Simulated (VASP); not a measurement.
# SiO2 in VASP: notebook

SiO2 is run at these levels: PBE; tasks: single point.

All numbers are computed with VASP 6.6.1; they aren't measurements. Logs are shortened: lines on timing, memory, paths and dates and some standing lists are left out, and cuts for length are marked.

### Step 1. The cell of the first run

The cell holds a slab with vacuum, 18 atoms: a = 4.231 Å, b = 4.231 Å, c = 20.740 Å, α = 90.00°, β = 90.00°, γ = 90.00°.

### Step 2. Single point, PBE

File INCAR:

```
PREC = Accurate
ENCUT = 520
EDIFF = 1E-6
ISMEAR = 0
SIGMA = 0.03
LREAL = False
LASPH = True
NELM = 120
ALGO = Normal
ISIF = 2
LWAVE = False
LCHARG = False
LDIPOL = True
IDIPOL = 3
DIPOL = 0.5 0.5 0.500
GGA = PE
NBANDS = 63
GGA_COMPAT = False
NELMDL = -8
```

File KPOINTS:

```
Automatic mesh
0
Gamma
  4 4 1
```

File POSCAR:

```
SiO2
1.0
    4.2308866770      0.0000000000      0.0000000000
    0.0000000000      4.2308866770      0.0000000000
    0.0000000000      0.0000000000     20.7401356967
Si O
6 12
Direct
    0.0000000000      0.0000000000      0.3497808387
    0.5000000000      0.5000000000      0.3907885963
    0.0000000000      0.0000000000      0.4740945540
    0.5000000000      0.5000000000      0.5259054391
    0.0000000000      0.0000000000      0.6092113675
    0.5000000000      0.5000000000      0.6502191514
    0.7272970918      0.7272970918      0.3309282259
    0.2727029082      0.2727029082      0.3309282259
    0.7951293283      0.2048706717      0.4042300370
    0.2048706717      0.7951293283      0.4042300370
    0.6977816642      0.6977816642      0.4652510734
    0.3022183358      0.3022183358      0.4652510734
    0.8022183443      0.1977816557      0.5347489520
    0.1977816557      0.8022183443      0.5347489520
    0.7048706300      0.7048706300      0.5957699739
    0.2951293700      0.2951293700      0.5957699739
    0.7727028877      0.2272971123      0.6690717644
    0.2272971123      0.7727028877      0.6690717644
```

Potentials or basis: VASP PAW PBE potentials, release 64 (Si, O).

Command:

```console
cat potpaw_PBE.64/Si/POTCAR potpaw_PBE.64/O/POTCAR > POTCAR
mpirun -np 1 vasp_std > vasp.out
```

OUTCAR:

```text
PREC = Accurate
   ENCUT = 520
   EDIFF = 1E-6
   ISMEAR = 0
   LREAL = False
   LASPH = True
   NELM = 120
   ISIF = 2
   GGA = PE
   NELMDL = -8

 ion  position               nearest neighbor table
   1  0.000  0.000  0.350-   9 1.67  10 1.67   7 1.68   8 1.68   3 2.58   2 3.11   2 3.11   2 3.11
                             2 3.11
   2  0.500  0.500  0.391-   9 1.79  10 1.79   7 1.84   8 1.84  11 1.95  12 1.95   4 2.80   1 3.11
                             1 3.11   1 3.11   1 3.11
   3  0.000  0.000  0.474-  13 1.73  14 1.73  11 1.82  12 1.82   9 1.90  10 1.90   1 2.58   5 2.80

   4  0.500  0.500  0.526-  11 1.73  12 1.73  13 1.82  14 1.82  15 1.90  16 1.90   6 2.58   2 2.80

   5  0.000  0.000  0.609-  15 1.79  16 1.79  17 1.84  18 1.84  13 1.95  14 1.95   3 2.80   6 3.11
                             6 3.11   6 3.11   6 3.11
   6  0.500  0.500  0.650-  15 1.67  16 1.67  17 1.68  18 1.68   4 2.58   5 3.11   5 3.11   5 3.11
                             5 3.11
   7  0.727  0.727  0.331-   1 1.68   2 1.84
   8  0.273  0.273  0.331-   1 1.68   2 1.84
   9  0.795  0.205  0.404-   1 1.67   2 1.79   3 1.90
  10  0.205  0.795  0.404-   1 1.67   2 1.79   3 1.90
  11  0.698  0.698  0.465-   4 1.73   3 1.82   2 1.95
  12  0.302  0.302  0.465-   4 1.73   3 1.82   2 1.95
  13  0.802  0.198  0.535-   3 1.73   4 1.82   5 1.95
  14  0.198  0.802  0.535-   3 1.73   4 1.82   5 1.95
  15  0.705  0.705  0.596-   6 1.67   5 1.79   4 1.90
  16  0.295  0.295  0.596-   6 1.67   5 1.79   4 1.90
  17  0.773  0.227  0.669-   6 1.68   5 1.84
  18  0.227  0.773  0.669-   6 1.68   5 1.84

  LATTYP: Found a simple tetragonal cell.
 ALAT       =     4.2308866770
 C/A-ratio  =     4.9020778102

  Lattice vectors:

 A1 = (   4.2308866770,   0.0000000000,   0.0000000000)
 A2 = (   0.0000000000,   4.2308866770,   0.0000000000)
 A3 = (   0.0000000000,   0.0000000000,  20.7401356967)

Analysis of symmetry for initial positions (statically):
=====================================================================
 Subroutine PRICEL returns:
 Original cell was already a primitive cell.

 Routine SETGRP: Setting up the symmetry group for a
 simple tetragonal supercell.

 Subroutine GETGRP returns: Found  8 space group operations
 (whereof  4 operations were pure point group operations)
 out of a pool of 16 trial point group operations.

The static configuration has the point symmetry C_2v.
 The point group associated with its full space group is D_2d.

Analysis of symmetry for dynamics (positions and initial velocities):
=====================================================================
 Subroutine PRICEL returns:
 Original cell was already a primitive cell.

 Routine SETGRP: Setting up the symmetry group for a
 simple tetragonal supercell.

 Subroutine GETGRP returns: Found  8 space group operations
 (whereof  4 operations were pure point group operations)
 out of a pool of 16 trial point group operations.

The dynamic configuration has the point symmetry C_2v.
 The point group associated with its full space group is D_2d.

 Subroutine INISYM returns: Found  8 space group operations
 (whereof  4 operations are pure point group operations),
 and found     1 'primitive' translations

----------------------------------------------------------------------------------------

                                     Primitive cell

  volume of cell :     371.2568

  direct lattice vectors                    reciprocal lattice vectors
     4.230886677  0.000000000  0.000000000     0.236357075  0.000000000  0.000000000
     0.000000000  4.230886677  0.000000000     0.000000000  0.236357075  0.000000000
     0.000000000  0.000000000 20.740135697     0.000000000  0.000000000  0.048215692

  length of vectors
     4.230886677  4.230886677 20.740135697     0.236357075  0.236357075  0.048215692

  position of ions in fractional coordinates (direct lattice)
     0.000000000  0.000000000  0.349780839
     0.500000000  0.500000000  0.390788596
     0.000000000  0.000000000  0.474094554
     0.500000000  0.500000000  0.525905439
     0.000000000  0.000000000  0.609211368
     0.500000000  0.500000000  0.650219151
[... 10 lines left out ...]
     0.772702888  0.227297112  0.669071764
     0.227297112  0.772702888  0.669071764

  ion indices of the primitive-cell ions
   primitive index   ion index
                 1           1
                 2           2
                 3           3
                 4           4
                 5           5
                 6           6
[... 10 lines left out ...]
                17          17
                18          18

----------------------------------------------------------------------------------------

 KPOINTS: Automatic mesh

Automatic generation of k-mesh.
 Grid dimensions read from file:
 generate k-points for:    4    4    1

 Generating k-lattice:

  Cartesian coordinates                     Fractional coordinates (reciprocal lattice)
     0.059089269  0.000000000  0.000000000     0.250000000  0.000000000  0.000000000
     0.000000000  0.059089269  0.000000000     0.000000000  0.250000000  0.000000000
     0.000000000  0.000000000  0.048215692     0.000000000  0.000000000  1.000000000

  Length of vectors
     0.059089269  0.059089269  0.048215692

  Shift w.r.t. Gamma in fractional coordinates (k-lattice)
     0.000000000  0.000000000  0.000000000

 Subroutine IBZKPT returns following result:
 ===========================================

 Found      6 irreducible k-points:

 Following reciprocal coordinates:
            Coordinates               Weight
  0.000000  0.000000  0.000000      1.000000
  0.250000  0.000000  0.000000      4.000000
  0.500000  0.000000  0.000000      2.000000
  0.250000  0.250000  0.000000      4.000000
  0.500000  0.250000  0.000000      4.000000
  0.500000  0.500000  0.000000      1.000000
   k-points           NKPTS =      6   k-points in BZ     NKDIM =      6   number of bands    NBANDS=     63
   number of dos      NEDOS =    301   number of ions     NIONS =     18
   total plane-waves  NPLWV = 163840
   dimension x,y,z NGX =    32 NGY =   32 NGZ =  160
   dimension x,y,z NGXF=    64 NGYF=   64 NGZF=  320
   ions per type =               6  12
   NGX,Y,Z   is equivalent  to a cutoff of  12.57, 12.57, 12.83 a.u.
   NGXF,Y,Z  is equivalent  to a cutoff of  25.15, 25.15, 25.65 a.u.
 SYSTEM =  unknown system
   PREC   = accura    normal or accurate (medium, high low for compatibility)
   ISTART =      0    job   : 0-new  1-cont  2-samecut
   ICHARG =      2    charge: 1-file 2-atom 10-const
   ISPIN  =      1    spin polarized calculation?
   LNONCOLLINEAR =      F non collinear calculations
   LSORBIT =      F    spin-orbit coupling
   LASPH  =      T    aspherical Exc in radial PAW
   ENCUT  =  520.0 eV  38.22 Ry    6.18 a.u.   7.87  7.87 38.56*2*pi/ulx,y,z
   NELM   =    120;   NELMIN=  2; NELMDL= -8     # of ELM steps
   EDIFF  = 0.1E-05   stopping-criterion for ELM
   LREAL  =      F    real-space projection
   EDIFFG = 0.1E-04   stopping-criterion for IOM
   NSW    =      0    number of steps for IOM
   IBRION =     -1    ionic relax: 0-MD 1-quasi-New 2-CG
   NFREE  =      0    steps in history (QN), initial steepest desc. (CG)
   ISIF   =      2    stress and relaxation
   ISYM   =      2    0-nonsym 1-usesym 2-fastsym
   POTIM  = 0.5000    time-step for ionic-motion
   TEBEG  =    0.0;   TEEND  =   0.0 temperature during run
   PSTRESS=    0.0 pullay stress
   NELECT =      96.0000    total number of electrons
   NUPDOWN=      -1.0000    fix difference up-down
   EMIN   =  10.00;   EMAX   =-10.00  energy-range for DOS
   EFERMI =   0.00;   METHOD = LEGACY
   ISMEAR =     0;   SIGMA  =   0.03  broadening in eV -4-tet -1-fermi 0-gaus
   EFERMI_NEDOS =   21; number of points for ismear=-14 and -15
   IALGO  =     38    algorithm
   IMIX   =      4    mixing-type and parameters
     AMIX     =   0.40;   BMIX     =  1.00
     AMIX_MAG =   1.60;   BMIX_MAG =  1.00
  volume/ion in A,a.u.               =      20.63       139.19
  Fermi-wavevector in a.u.,A,eV,Ry     =   1.042975  1.970936 14.800367  1.087796
  Thomas-Fermi vector in A             =   2.177664
   LORBIT       =      0    0 simple, 1 ext, 2 COOP (PROOUT), +10 PAW based schemes
   GGA     = PE    functional components
   LHFCALC =     F    Hartree Fock is set to
   AEXX    =    0.0000 exact exchange contribution
   IVDW    =     0    specifies the selected vdW correction
   LEPSILON=     F    determine dielectric tensor
   LRPA    =     F    only Hartree local field effects (RPA)
 non-spin polarized calculation
 Gauss-broadening in eV      SIGMA  =   0.03
  energy-cutoff  :      520.00
  volume of cell :      371.26
 maximum number of plane-waves:     10032
 NGX is ok and might be reduce to    32
   NGX = 15   NGY = 15   NGZ = 77

 number of electron      96.0000032 magnetization

 dipolmoment           0.000000      0.000000     -0.000001 electrons x Angstroem

 Free energy of the ion-electron system (eV)
  ---------------------------------------------------
  ext. energy  EPLUGINS =         0.00000000
  ---------------------------------------------------
  free energy    TOTEN  =      -133.43576111 eV

  energy without entropy =     -133.43576111  energy(sigma->0) =     -133.43576111

 E-fermi :  -0.9736     XC(G=0):  -5.5211

 val. band max:       -1.1680848516   @ k =   0.0000   0.0000   0.0000
 cond. band min:       1.2577221926   @ k =   0.0000   0.0000   0.0000
 fundamental gap:      2.4258070442
 Fermi energy:        -0.9735573452

 k-point     1 :       0.0000    0.0000    0.0000
  band No.  band energies     occupation
      1     -22.8737      2.00000
      2     -22.2258      2.00000
      3     -20.6947      2.00000
      4     -20.1151      2.00000
      5     -20.1150      2.00000
      6     -19.3967      2.00000
[... 367 lines left out ...]
     59       8.6146      0.00000
     60       8.6146      0.00000
 [bands above 60 left out]

------------------------ aborting loop because EDIFF is reached ----------------------------------------

 vacuum level on the upper side and lower side of the slab       (xc-potential included)        -0.158        -0.158

  FORCE on cell =-STRESS in cart. coord.  units (eV):
  Direction    XX          YY          ZZ          XY          YZ          ZX
  --------------------------------------------------------------------------------------
  -------------------------------------------------------------------------------------
  Total      -12.3398944    -12.3398944      0.2087077      0.0000000      0.0000000      0.0000000
  in kB      -53.2534375    -53.2534375      0.9006888      0.0000000      0.0000000      0.0000000
  external PRESSURE =     -35.2020621 kB  Pullay stress =       0.0000000 kB

 VOLUME and BASIS-vectors are now :
 -----------------------------------------------------------------------------
  energy-cutoff  :      520.00
  volume of cell :      371.26
      direct lattice vectors                 reciprocal lattice vectors
     4.230886677  0.000000000  0.000000000     0.236357075  0.000000000  0.000000000
     0.000000000  4.230886677  0.000000000     0.000000000  0.236357075  0.000000000
     0.000000000  0.000000000 20.740135697     0.000000000  0.000000000  0.048215692

 POSITION                                       TOTAL-FORCE (eV/Angst)
 -----------------------------------------------------------------------------------
      0.00000      0.00000      7.25450        -0.000000      0.000000     -0.062449
      2.11544      2.11544      8.10501        -0.000000      0.000000     -0.004108
      0.00000      0.00000      9.83279        -0.000000      0.000000     -0.043903
      2.11544      2.11544     10.90735        -0.000000      0.000000      0.043903
      0.00000      0.00000     12.63513        -0.000000      0.000000      0.004108
      2.11544      2.11544     13.48563        -0.000000      0.000000      0.062449
[... 10 lines left out ...]
      3.26922      0.96167     13.87664         0.018361     -0.018361      0.012150
      0.96167      3.26922     13.87664        -0.018361      0.018361      0.012150
 -----------------------------------------------------------------------------------
    total drift:                               -0.000000     -0.000000     -0.001616

  FREE ENERGIE OF THE ION-ELECTRON SYSTEM (eV)
  ---------------------------------------------------
  free  energy   TOTEN  =      -133.4357611054 eV

  energy  without entropy=     -133.4357611054  energy(sigma->0) =     -133.43576111

 vacuum level on the upper side and lower side of the slab         5.538         5.538
```

It took 4.2 min on 1 thread of Intel Xeon Platinum 8488C (Sapphire Rapids), shared host; peak memory 0.46 GiB.

What came out:

| Property | Result |
| --- | --- |
| Free energy | -133.4358 eV |
| Largest force | 0.062 eV/Å |
| Band gap on the k mesh | 2.43 eV |

Forces in eV/Å, atoms in the order of the input:
```
Si   0.000  0.000 -0.062
Si   0.000  0.000 -0.004
Si   0.000  0.000 -0.044
Si   0.000  0.000  0.044
Si   0.000  0.000  0.004
Si   0.000  0.000  0.062
O   -0.018 -0.018 -0.012
O    0.018  0.018 -0.012
O   -0.038  0.038  0.025
O    0.038 -0.038  0.025
O    0.015  0.015 -0.028
O   -0.015 -0.015 -0.028
O   -0.015  0.015  0.028
O    0.015 -0.015  0.028
O    0.038  0.038 -0.025
O   -0.038 -0.038 -0.025
O    0.018 -0.018  0.012
O   -0.018  0.018  0.012
```

### Step 3. Single point, PBE

File INCAR:

```
SYSTEM = SiO2
ALGO = Normal
DIPOL = 0.5 0.5 0.500
EDIFF = 1E-6
ENCUT = 520
GGA = PE
GGA_COMPAT = .False.
IDIPOL = 3
ISIF = 2
ISMEAR = 0
LASPH = .True.
LCHARG = .True.
LDIPOL = .True.
LELF = .True.
LREAL = .False.
LVACPOTAV = .True.
LVHAR = .True.
LWAVE = .False.
NBANDS = 63
NELM = 120
NELMDL = -8
PREC = Accurate
SIGMA = 0.03
```

File KPOINTS:

```
k-points
0
Gamma
  6 6 1
  0 0 0
```

File POSCAR:

```
SiO2
1.0
    4.2308866770      0.0000000000      0.0000000000
    0.0000000000      4.2308866770      0.0000000000
    0.0000000000      0.0000000000     20.7401356967
Si O
6 12
Direct
    0.0000000000      0.0000000000      0.3498175584
    0.5000000000      0.5000000000      0.3907962858
    0.0000000000      0.0000000000      0.4741060466
    0.5000000000      0.5000000000      0.5258939407
    0.0000000000      0.0000000000      0.6092037094
    0.5000000000      0.5000000000      0.6501824333
    0.7273204771      0.7273204771      0.3309617772
    0.2726795229      0.2726795229      0.3309617772
    0.7950853122      0.2049146878      0.4042594095
    0.2049146878      0.7950853122      0.4042594095
    0.6977876088      0.6977876088      0.4652453868
    0.3022123912      0.3022123912      0.4652453868
    0.8022124237      0.1977875763      0.5347546309
    0.1977875763      0.8022124237      0.5347546309
    0.7049146306      0.7049146306      0.5957405666
    0.2950853694      0.2950853694      0.5957405666
    0.7726795350      0.2273204650      0.6690382420
    0.2273204650      0.7726795350      0.6690382420
```

Potentials or basis: VASP PAW PBE potentials, release 64 (Si, O).

Command:

```console
cat potpaw_PBE.64/Si/POTCAR potpaw_PBE.64/O/POTCAR > POTCAR
mpirun -np 1 vasp_std > vasp.out
```

Wall time 7.4 min (1 thread of Intel Xeon Platinum 8488C (Sapphire Rapids), shared host); peak memory 0.5 GiB.

It converged, with:

```yaml
Free_energy: -133.4367 eV
Largest_force: 0.064 eV/Å
Band_gap_on_the_k_mesh: 2.43 eV
```

Forces in eV/Å, atoms in the order of the input:
```
Si   0.000  0.000 -0.064
Si   0.000  0.000 -0.002
Si   0.000  0.000 -0.043
Si   0.000  0.000  0.043
Si   0.000  0.000  0.002
Si   0.000  0.000  0.064
O   -0.020 -0.020 -0.015
O    0.020  0.020 -0.015
O   -0.032  0.032  0.018
O    0.032 -0.032  0.018
O    0.015  0.015 -0.024
O   -0.015 -0.015 -0.024
O   -0.015  0.015  0.024
O    0.015 -0.015  0.024
O    0.032  0.032 -0.018
O   -0.032 -0.032 -0.018
O    0.020 -0.020  0.015
O   -0.020  0.020  0.015
```

Levels at points of the mesh, in eV from the valence-band top:
```csv
k point,band 46,band 47,band 48,band 49,band 50,band 51
"(0.00, 0.00, 0.00)",-0.65,-0.65,0.00,2.43,2.86,5.76
"(0.50, 0.00, 0.00)",-0.94,-0.73,-0.73,4.19,4.19,6.69
"(0.50, 0.50, 0.00)",-1.00,-0.67,-0.67,3.14,3.14,6.36
```
